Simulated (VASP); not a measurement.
# TiSi12N16 (a cell with a defect) in VASP: further runs

Runs on TiSi12N16 (a cell with a defect). Level: PBE. Tasks: single point.

All numbers are computed with VASP 6.6.1; they aren't measurements. Logs are shortened: lines on timing, memory, paths and dates and some standing lists are left out, and cuts for length are marked.

## (1) The cell of the first run

The cell holds a defect, 29 atoms: a = 7.663 Å, b = 7.663 Å, c = 5.852 Å, α = 90.00°, β = 90.00°, γ = 120.00°.

## (2) Single point, PBE

The input, INCAR:

```
SYSTEM = TiSi12N16
PREC     = Accurate       ! precision mode
ENCUT    = 520            ! plane-wave cutoff, eV
EDIFF    = 1E-6           ! SCF threshold, eV
ISMEAR   = -1             ! smearing method
SIGMA    = 0.01           ! smearing width, eV
LREAL    = .FALSE.        ! projectors in reciprocal space
LASPH    = .TRUE.         ! aspherical terms in the spheres
NELM     = 120            ! most SCF steps
ALGO     = Normal         ! electronic algorithm
ISIF     = 2              ! what is computed and relaxed
LWAVE    = .FALSE.        ! write WAVECAR
LCHARG   = .FALSE.        ! write CHGCAR
GGA      = PE             ! functional
NBANDS   = 90             ! bands
GGA_COMPAT= .FALSE.
```

The input, KPOINTS:

```
regular mesh
0
G
  1 1 1
  0 0 0
```

The input, POSCAR:

```
TiSi12N16
1.0
    7.6633883300      0.0000000000      0.0000000000
   -3.8316941700      6.6366889800      0.0000000000
    0.0000000000      0.0000000000      5.8522780000
Si N Ti
12 16 1
Direct
    0.2261725916      0.8184010154      0.3769981535
    0.4009656561      0.2225335562      0.1281430923
    0.8208438785      0.5961899091      0.1281330108
    0.1787449107      0.4056536336      0.3769998623
    0.5914955886      0.7709713406      0.3769962739
    0.7746173624      0.1763177397      0.1281384787
    0.2229988561      0.8203712750      0.8705075186
    0.4061182407      0.2257170713      0.6216613428
    0.8188639664      0.5910251349      0.6216519448
    0.1767829776      0.4005195977      0.8705179419
    0.5966484017      0.7741485273      0.8705104235
    0.7714389815      0.1782800134      0.6216587797
    0.3321394666      0.6650120283      0.3713002014
    0.6654739255      0.3316747262      0.1269468060
    0.9637699823      0.6662059972      0.3755168500
    0.2792536324      0.9575247566      0.1251616892
    0.6775356480      0.7178883950      0.1251620309
    0.3309468533      0.2954482282      0.3755241976
    0.0396231124      0.3196111806      0.1251632270
    0.7017262851      0.0333808019      0.3755187296
    0.3321448679      0.6650147405      0.8717007292
    0.6654745617      0.3316715619      0.6273357144
    0.9579930102      0.6770627663      0.8734783276
    0.2959162832      0.9633100209      0.6231322230
    0.6666426434      0.7012100483      0.6231262425
    0.3200629647      0.2787881134      0.8734913140
    0.0338440103      0.3305033589      0.6231385454
    0.7183522893      0.0391556695      0.8734885800
   -0.0011970787     -0.0016639321     -0.0006819567
```

Potentials or basis: VASP PAW PBE potentials, release 64 (Si, N, Ti_sv).

The run is started by

```
$ cat potpaw_PBE.64/Si/POTCAR potpaw_PBE.64/N/POTCAR potpaw_PBE.64/Ti_sv/POTCAR > POTCAR
$ mpirun -np 1 vasp_gam > vasp.out
```

OUTCAR:

```text
SYSTEM = TiSi12N16
   PREC = Accurate
   ENCUT = 520
   EDIFF = 1E-6
   ISMEAR = -1
   LREAL = .FALSE.
   LASPH = .TRUE.
   NELM = 120
   ISIF = 2
   GGA = PE

 ion  position               nearest neighbor table
   1  0.226  0.818  0.377-  13 1.73  24 1.73  16 1.74  15 1.75   7 2.89   7 2.96   4 3.00   5 3.00
                             2 3.06   3 3.06   9 3.06   8 3.06
   2  0.401  0.223  0.128-  18 1.73  26 1.75  16 1.76  14 1.76  29 2.78   8 2.89   8 2.96   6 3.06
                             3 3.06   1 3.06   4 3.06   7 3.07  10 3.07
   3  0.821  0.596  0.128-  15 1.73  23 1.75  17 1.76  14 1.76  29 2.78   9 2.89   9 2.96   6 3.06
                             2 3.06   5 3.06   1 3.06  11 3.07   7 3.07
   4  0.179  0.406  0.377-  13 1.73  27 1.73  19 1.74  18 1.75  10 2.89  10 2.96   1 3.00   5 3.00
                             6 3.06   2 3.06  12 3.06   8 3.06
   5  0.591  0.771  0.377-  13 1.73  25 1.73  17 1.74  20 1.75  11 2.89  11 2.96   4 3.00   1 3.00
                             3 3.06   6 3.06  12 3.06   9 3.06
   6  0.775  0.176  0.128-  20 1.73  28 1.75  19 1.76  14 1.76  29 2.78  12 2.89  12 2.96   2 3.06
                             3 3.06   4 3.06   5 3.06  10 3.07  11 3.07
   7  0.223  0.820  0.871-  24 1.73  16 1.75  23 1.76  21 1.76  29 2.78   1 2.89   1 2.96  10 3.06
                            11 3.06   9 3.06   8 3.06   3 3.07   2 3.07
   8  0.406  0.226  0.622-  22 1.73  18 1.73  26 1.74  24 1.75   2 2.89   2 2.96   9 3.00  12 3.00
                            10 3.06   7 3.06   4 3.06   1 3.06
   9  0.819  0.591  0.622-  22 1.73  15 1.73  23 1.74  25 1.75   3 2.89   3 2.96   8 3.00  12 3.00
                             7 3.06  11 3.06   1 3.06   5 3.06
  10  0.177  0.401  0.871-  27 1.73  19 1.75  26 1.76  21 1.76  29 2.78   4 2.89   4 2.96   7 3.06
                            11 3.06   8 3.06  12 3.06   6 3.07   2 3.07
  11  0.597  0.774  0.871-  25 1.73  17 1.75  28 1.76  21 1.76  29 2.78   5 2.89   5 2.96  10 3.06
                             7 3.06  12 3.06   9 3.06   3 3.07   6 3.07
  12  0.771  0.178  0.622-  22 1.73  20 1.73  28 1.74  27 1.75   6 2.89   6 2.96   9 3.00   8 3.00
                            11 3.06  10 3.06   4 3.06   5 3.06
  13  0.332  0.665  0.371-   1 1.73   5 1.73   4 1.73
  14  0.665  0.332  0.127-   6 1.76   2 1.76   3 1.76
  15  0.964  0.666  0.376-   3 1.73   9 1.73   1 1.75
  16  0.279  0.958  0.125-   1 1.74   7 1.75   2 1.76
  17  0.678  0.718  0.125-   5 1.74  11 1.75   3 1.76
  18  0.331  0.295  0.376-   2 1.73   8 1.73   4 1.75
[... 8 lines left out ...]
  27  0.034  0.331  0.623-  10 1.73   4 1.73  12 1.75
  28  0.718  0.039  0.873-  12 1.74   6 1.75  11 1.76
  29  0.999  0.998  0.999-   3 2.78  11 2.78   7 2.78   2 2.78   6 2.78  10 2.78

  LATTYP: Found a hexagonal cell.
 ALAT       =     7.6633883300
 C/A-ratio  =     0.7636671597

  Lattice vectors:

 A1 = (   7.6633883300,   0.0000000000,   0.0000000000)
 A2 = (  -3.8316941700,   6.6366889800,   0.0000000000)
 A3 = (   0.0000000000,   0.0000000000,   5.8522780000)

Analysis of symmetry for initial positions (statically):
=====================================================================
 Subroutine PRICEL returns:
 Original cell was already a primitive cell.

 Routine SETGRP: Setting up the symmetry group for a
 hexagonal supercell.

 Subroutine GETGRP returns: Found  1 space group operations
 (whereof  1 operations were pure point group operations)
 out of a pool of 24 trial point group operations.

The static configuration has the point symmetry C_1 .

Analysis of symmetry for dynamics (positions and initial velocities):
=====================================================================
 Subroutine PRICEL returns:
 Original cell was already a primitive cell.

 Routine SETGRP: Setting up the symmetry group for a
 hexagonal supercell.

 Subroutine GETGRP returns: Found  1 space group operations
 (whereof  1 operations were pure point group operations)
 out of a pool of 24 trial point group operations.

The dynamic configuration has the point symmetry C_1 .

 Subroutine INISYM returns: Found  1 space group operations
 (whereof  1 operations are pure point group operations),
 and found     1 'primitive' translations

----------------------------------------------------------------------------------------

                                     Primitive cell

  volume of cell :     297.6441

  direct lattice vectors                    reciprocal lattice vectors
     7.663388330  0.000000000  0.000000000     0.130490582  0.075338772  0.000000000
    -3.831694170  6.636688980  0.000000000     0.000000000  0.150677545  0.000000000
     0.000000000  0.000000000  5.852278000     0.000000000  0.000000000  0.170873632

  length of vectors
     7.663388330  7.663388339  5.852278000     0.150677545  0.150677545  0.170873632

  position of ions in fractional coordinates (direct lattice)
     0.226172592  0.818401015  0.376998153
     0.400965656  0.222533556  0.128143092
     0.820843878  0.596189909  0.128133011
     0.178744911  0.405653634  0.376999862
     0.591495589  0.770971341  0.376996274
     0.774617362  0.176317740  0.128138479
[... 21 lines left out ...]
     0.718352289  0.039155669  0.873488580
     0.998802921  0.998336068  0.999318043

  ion indices of the primitive-cell ions
   primitive index   ion index
                 1           1
                 2           2
                 3           3
                 4           4
                 5           5
                 6           6
[... 21 lines left out ...]
                28          28
                29          29

----------------------------------------------------------------------------------------

 KPOINTS: regular mesh

Automatic generation of k-mesh.
 Grid dimensions read from file:
 generate k-points for:    1    1    1

 Generating k-lattice:

  Cartesian coordinates                     Fractional coordinates (reciprocal lattice)
     0.130490582  0.075338772  0.000000000     1.000000000  0.000000000  0.000000000
     0.000000000  0.150677545  0.000000000     0.000000000  1.000000000  0.000000000
     0.000000000  0.000000000  0.170873632     0.000000000  0.000000000  1.000000000

  Length of vectors
     0.150677545  0.150677545  0.170873632

  Shift w.r.t. Gamma in fractional coordinates (k-lattice)
     0.000000000  0.000000000  0.000000000

 Subroutine IBZKPT returns following result:
 ===========================================

 Found      1 irreducible k-points:

 Following reciprocal coordinates:
            Coordinates               Weight
  0.000000  0.000000  0.000000      1.000000
   k-points           NKPTS =      1   k-points in BZ     NKDIM =      1   number of bands    NBANDS=     90
   number of dos      NEDOS =    301   number of ions     NIONS =     29
   total plane-waves  NPLWV = 172800
   dimension x,y,z NGX =    60 NGY =   60 NGZ =   48
   dimension x,y,z NGXF=   120 NGYF=  120 NGZF=   96
   ions per type =              12  16   1
   NGX,Y,Z   is equivalent  to a cutoff of  13.02, 13.02, 13.64 a.u.
   NGXF,Y,Z  is equivalent  to a cutoff of  26.03, 26.03, 27.27 a.u.
 SYSTEM =  TiSi12N16
   PREC   = accura    normal or accurate (medium, high low for compatibility)
   ISTART =      0    job   : 0-new  1-cont  2-samecut
   ICHARG =      2    charge: 1-file 2-atom 10-const
   ISPIN  =      1    spin polarized calculation?
   LNONCOLLINEAR =      F non collinear calculations
   LSORBIT =      F    spin-orbit coupling
   LASPH  =      T    aspherical Exc in radial PAW
   ENCUT  =  520.0 eV  38.22 Ry    6.18 a.u.  14.25 14.25 10.88*2*pi/ulx,y,z
   NELM   =    120;   NELMIN=  2; NELMDL= -5     # of ELM steps
   EDIFF  = 0.1E-05   stopping-criterion for ELM
   LREAL  =      F    real-space projection
   EDIFFG = 0.1E-04   stopping-criterion for IOM
   NSW    =      0    number of steps for IOM
   IBRION =     -1    ionic relax: 0-MD 1-quasi-New 2-CG
   NFREE  =      0    steps in history (QN), initial steepest desc. (CG)
   ISIF   =      2    stress and relaxation
   ISYM   =      2    0-nonsym 1-usesym 2-fastsym
   POTIM  = 0.5000    time-step for ionic-motion
   TEBEG  =    0.0;   TEEND  =   0.0 temperature during run
   PSTRESS=    0.0 pullay stress
   NELECT =     140.0000    total number of electrons
   NUPDOWN=      -1.0000    fix difference up-down
   EMIN   =  10.00;   EMAX   =-10.00  energy-range for DOS
   EFERMI =   0.00;   METHOD = LEGACY
   ISMEAR =    -1;   SIGMA  =   0.01  broadening in eV -4-tet -1-fermi 0-gaus
   EFERMI_NEDOS =   21; number of points for ismear=-14 and -15
   IALGO  =     38    algorithm
   IMIX   =      4    mixing-type and parameters
     AMIX     =   0.40;   BMIX     =  1.00
     AMIX_MAG =   1.60;   BMIX_MAG =  1.00
  volume/ion in A,a.u.               =      10.26        69.26
  Fermi-wavevector in a.u.,A,eV,Ry     =   1.273166  2.405935 22.054393  1.620952
  Thomas-Fermi vector in A             =   2.406005
   LORBIT       =      0    0 simple, 1 ext, 2 COOP (PROOUT), +10 PAW based schemes
   GGA     = PE    functional components
   LHFCALC =     F    Hartree Fock is set to
   AEXX    =    0.0000 exact exchange contribution
   IVDW    =     0    specifies the selected vdW correction
   LEPSILON=     F    determine dielectric tensor
   LRPA    =     F    only Hartree local field effects (RPA)
 non-spin polarized calculation
  energy-cutoff  :      520.00
  volume of cell :      297.64
 maximum number of plane-waves:      3980
 NGX is ok and might be reduce to    60
   NGX = 29   NGY = 29   NGZ = 21

 number of electron     139.9999992 magnetization

 Free energy of the ion-electron system (eV)
  ---------------------------------------------------
  ext. energy  EPLUGINS =         0.00000000
  ---------------------------------------------------
  free energy    TOTEN  =      -229.04325433 eV

  energy without entropy =     -229.04325433  energy(sigma->0) =     -229.04325433

 E-fermi :  10.2188     XC(G=0): -11.0889

 val. band max:        9.9421609866   @ k =   0.0000   0.0000   0.0000
 cond. band min:      10.6667958066   @ k =   0.0000   0.0000   0.0000
 fundamental gap:      0.7246348200
 Fermi energy:        10.2187682278

 k-point     1 :       0.0000    0.0000    0.0000
  band No.  band energies     occupation
      1     -46.4819      2.00000
      2     -23.0293      2.00000
      3     -22.7911      2.00000
      4     -22.7910      2.00000
      5     -10.8708      2.00000
      6      -9.5424      2.00000
[... 74 lines left out ...]
     81      12.4683      0.00000
     82      12.9761      0.00000
 [bands above 82 left out]

------------------------ aborting loop because EDIFF is reached ----------------------------------------

  FORCE on cell =-STRESS in cart. coord.  units (eV):
  Direction    XX          YY          ZZ          XY          YZ          ZX
  --------------------------------------------------------------------------------------
  -------------------------------------------------------------------------------------
  Total       -8.6329891     -8.6334746     38.2561768      0.0011910     -0.0015854      0.0010161
  in kB      -46.4701984    -46.4728120    205.9277630      0.0064109     -0.0085341      0.0054693
  external PRESSURE =      37.6615842 kB  Pullay stress =       0.0000000 kB

 VOLUME and BASIS-vectors are now :
 -----------------------------------------------------------------------------
  energy-cutoff  :      520.00
  volume of cell :      297.64
      direct lattice vectors                 reciprocal lattice vectors
     7.663388330  0.000000000  0.000000000     0.130490582  0.075338772  0.000000000
    -3.831694170  6.636688980  0.000000000     0.000000000  0.150677545  0.000000000
     0.000000000  0.000000000  5.852278000     0.000000000  0.000000000  0.170873632

 POSITION                                       TOTAL-FORCE (eV/Angst)
 -----------------------------------------------------------------------------------
     -1.40261      5.43147      2.20630        -0.007706      0.004249     -0.004564
      2.22007      1.47689      0.74993        -0.001234     -0.002565     -0.005756
      4.00603      3.95673      0.74987        -0.001719      0.001388     -0.005380
     -0.18455      2.69220      2.20631         0.001149     -0.008412     -0.004360
      1.57873      5.11670      2.20629         0.007028      0.005104     -0.004703
      5.26060      1.17017      0.74990         0.003026     -0.000769     -0.005778
[... 21 lines left out ...]
      5.35498      0.25986      5.11190        -0.008607      0.000126     -0.004400
      3.82890      6.62565      5.84829        -0.000068     -0.000026      0.000375
 -----------------------------------------------------------------------------------
    total drift:                               -0.000208     -0.000614     -0.000272

  FREE ENERGIE OF THE ION-ELECTRON SYSTEM (eV)
  ---------------------------------------------------
  free  energy   TOTEN  =      -229.0432543266 eV

  energy  without entropy=     -229.0432543266  energy(sigma->0) =     -229.04325433
```

Run time: 86 s. Hardware: 1 thread of Intel Xeon Platinum 8375C at 2.90GHz (Ice Lake), shared host; peak memory 0.4 GiB.

What came out:

```
Free energy   : -229.0433 eV
Pressure      : 3.8 GPa
Largest force : 0.010 eV/Å
```

Forces on the atoms (eV/Å):
```
Si  -0.008  0.004 -0.005
Si  -0.001 -0.003 -0.006
Si  -0.002  0.001 -0.005
Si   0.001 -0.008 -0.004
Si   0.007  0.005 -0.005
Si   0.003 -0.001 -0.006
Si  -0.003  0.001  0.006
Si  -0.007 -0.005  0.004
Si  -0.001  0.009  0.004
Si   0.001 -0.004  0.005
Si   0.001  0.003  0.005
Si   0.008 -0.003  0.004
N    0.000  0.000  0.004
N   -0.001  0.001  0.006
N    0.001  0.002  0.003
N    0.009  0.000  0.004
N   -0.004 -0.008  0.004
N   -0.003 -0.001  0.003
N   -0.004  0.008  0.004
N    0.001 -0.002  0.003
N    0.000  0.000 -0.005
N   -0.001  0.000 -0.004
N    0.004 -0.007 -0.004
N   -0.002  0.002 -0.003
N    0.003  0.001 -0.002
N    0.005  0.008 -0.004
N    0.000 -0.003 -0.003
N   -0.009  0.000 -0.004
Ti   0.000  0.000  0.000
```

Stress tensor (GPa, compression positive):
```
-4.65  0.00  0.00
 0.00 -4.65  0.00
 0.00  0.00 20.59
```

Levels at points of the mesh, in eV from the Fermi level:
```
           k point  band 68  band 69  band 70  band 71  band 72  band 73
(0.00, 0.00, 0.00)    -3.03    -0.28    -0.28     0.45     1.15     1.39
```

Caveat: the k points lie up to 1.07 Å⁻¹ apart, too coarse for converged energies, forces and pressures.

## (3) Single point, PBE

The input, INCAR:

```
PREC     = Accurate       # precision mode
ENCUT    = 520            # plane-wave cutoff, eV
EDIFF    = 1E-6           # SCF threshold, eV
ISMEAR   = -1             # smearing method
SIGMA    = 0.01           # smearing width, eV
LREAL    = False          # projectors in reciprocal space
LASPH    = True           # aspherical terms in the spheres
NELM     = 120            # most SCF steps
ALGO     = Normal         # electronic algorithm
ISIF     = 2              # what is computed and relaxed
LWAVE    = False          # write WAVECAR
LCHARG   = True           # write CHGCAR
GGA      = PE             # functional
LELF     = True           # ELF
LVHAR    = True         
NBANDS   = 90             # bands
GGA_COMPAT= False
```

The input, KPOINTS:

```
Automatic mesh
0
Gamma
  1 1 1
```

The input, POSCAR:

```
TiSi12N16
1.0
    7.6633883300      0.0000000000      0.0000000000
   -3.8316941700      6.6366889800      0.0000000000
    0.0000000000      0.0000000000      5.8522780000
Si N Ti
12 16 1
Direct
    0.2263289973      0.8188015163      0.3736433915
    0.4062422114      0.2260960254      0.1289807149
    0.8190268435      0.5914043903      0.1289600392
    0.1788564048      0.4060060684      0.3736293799
    0.5916505090      0.7713185017      0.3736088750
    0.7715755549      0.1786191885      0.1289796896
    0.2231587958      0.8207738854      0.8800877197
    0.4011115915      0.2229316463      0.6225151984
    0.8209616692      0.5965233585      0.6224928139
    0.1769071246      0.4009002091      0.8800930168
    0.5967729556      0.7745030716      0.8800834478
    0.7747167796      0.1766525452      0.6224953770
    0.3322770739      0.6653783254      0.3793298951
    0.6656208730      0.3320411739      0.1233133491
    0.9639253357      0.6665976081      0.3751272581
    0.2960151190      0.9636877695      0.1274845453
    0.6668109017      0.7015917145      0.1274513958
    0.3310701608      0.2958250727      0.3751358018
    0.0339758597      0.3308119465      0.1274660910
    0.7019191029      0.0337278123      0.3751043611
    0.3322758570      0.6653991189      0.8789409867
    0.6656131834      0.3320393658      0.6236456983
    0.9581406373      0.6774890331      0.8771305806
    0.2793771627      0.9579341475      0.6254461938
    0.6777025166      0.7182717187      0.6254451685
    0.3201658572      0.2791426577      0.8771483515
    0.0397225220      0.3199663275      0.6254543957
    0.7184721967      0.0395129259      0.8771545029
   -0.0010757996     -0.0012754854     -0.2487125526
```

Potentials or basis: VASP PAW PBE potentials, release 64 (Si, N, Ti_sv).

The run is started by

```
$ cat potpaw_PBE.64/Si/POTCAR potpaw_PBE.64/N/POTCAR potpaw_PBE.64/Ti_sv/POTCAR > POTCAR
$ mpirun -np 1 vasp_gam > vasp.out
```

Run time: 94 s. Hardware: 1 thread of Intel Xeon Platinum 8375C at 2.90GHz (Ice Lake), shared host; peak memory 0.39 GiB.

The run converged. Its results:

```
Free energy   : -229.0432 eV
Pressure      : 3.8 GPa
Largest force : 0.013 eV/Å
```

Forces on the atoms (eV/Å):
```
Si  -0.008  0.001  0.000
Si  -0.005 -0.004 -0.002
Si  -0.001  0.009 -0.001
Si   0.000 -0.006  0.003
Si   0.004  0.004  0.002
Si   0.005  0.000 -0.004
Si  -0.007  0.000 -0.003
Si  -0.003 -0.003  0.002
Si   0.001  0.007  0.004
Si   0.001 -0.006 -0.005
Si   0.003  0.004 -0.003
Si   0.007  0.001  0.005
N    0.000  0.001 -0.004
N   -0.001 -0.002  0.002
N   -0.001  0.000 -0.005
N    0.000  0.002  0.004
N    0.001  0.000  0.005
N    0.000 -0.001 -0.004
N   -0.001  0.000  0.005
N   -0.002 -0.002 -0.001
N    0.001 -0.001  0.003
N   -0.003 -0.002 -0.003
N    0.006 -0.010  0.002
N    0.012 -0.001 -0.001
N   -0.005 -0.010 -0.002
N    0.006  0.011  0.003
N   -0.003  0.010 -0.002
N   -0.010 -0.001  0.000
Ti   0.001  0.000  0.001
```

Stress tensor (GPa, compression positive):
```
-4.65  0.00  0.00
 0.00 -4.65  0.00
 0.00  0.00 20.59
```

Levels at points of the mesh, in eV from the Fermi level:
| k point | band 67 | band 68 | band 69 | band 70 | band 71 | band 72 | band 73 | band 74 |
| --- | --- | --- | --- | --- | --- | --- | --- | --- |
| (0.00, 0.00, 0.00) | -3.22 | -3.03 | -0.27 | -0.27 | 0.45 | 1.16 | 1.40 | 1.40 |

Caveat: the k points lie up to 1.07 Å⁻¹ apart, too coarse for converged energies, forces and pressures.

(Continued in part 2 of 2.)
